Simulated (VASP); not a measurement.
A run of VASP 6.6.1:

INCAR

```
SYSTEM = SnO2
  ALGO = Normal
  EDIFF = 1E-7
  ENCUT = 520
  ISIF = 2
  ISMEAR = 0
  LASPH = .True.
  LCHARG = .False.
  LREAL = .False.
  LWAVE = .False.
  NBANDS = 64
  NELM = 100
  PREC = Accurate
  SIGMA = 0.05
```

KPOINTS

```
k-points
0
Gamma
  6 6 6
  0 0 0
```

Contents of POSCAR:

```
SnO2
1.0
   -3.2078313831     -1.8520423126      4.0813809037
    3.2078313831     -1.8520423126      4.0813809037
    0.0000000000      3.7040846251      4.0813809037
Sn O
4 8
Direct
    0.5000000000      0.5000000000      0.5000000000
    1.0000000000      1.0000000000      0.5000000000
    1.0000000000      0.5000000000      0.0000000000
    0.5000000000      1.0000000000      0.0000000000
    0.2506380483      0.2506380483      0.2506380483
    0.7451905456      0.7451905456      0.2451905456
    0.7451905456      0.2451905456      0.7451905456
    0.2451905456      0.7451905456      0.7451905456
    0.7548094544      0.7548094544      0.7548094544
    0.2548094544      0.2548094544      0.7548094544
    0.2548094544      0.7548094544      0.2548094544
    0.7548094544      0.2548094544      0.2548094544
```

Potentials or basis: VASP PAW LDA potentials, release 64 (Sn_d, O).

Run with:

```bash
$ cat potpaw_LDA.64/Sn_d/POTCAR potpaw_LDA.64/O/POTCAR > POTCAR
$ mpirun -np 1 vasp_std > vasp.out
```

Hardware: 1 thread of Intel(R) Xeon(R) Platinum 8259CL CPU @ 2.50GHz (Skylake/Cascade Lake), on a shared host.

How long does it take, and how much memory?

Run time: 6.9 min on 1 thread of Intel(R) Xeon(R) Platinum 8259CL CPU @ 2.50GHz (Skylake/Cascade Lake), with other jobs on the host, peak memory 0.34 GiB. Counts: scf iterations 15, k points 32.
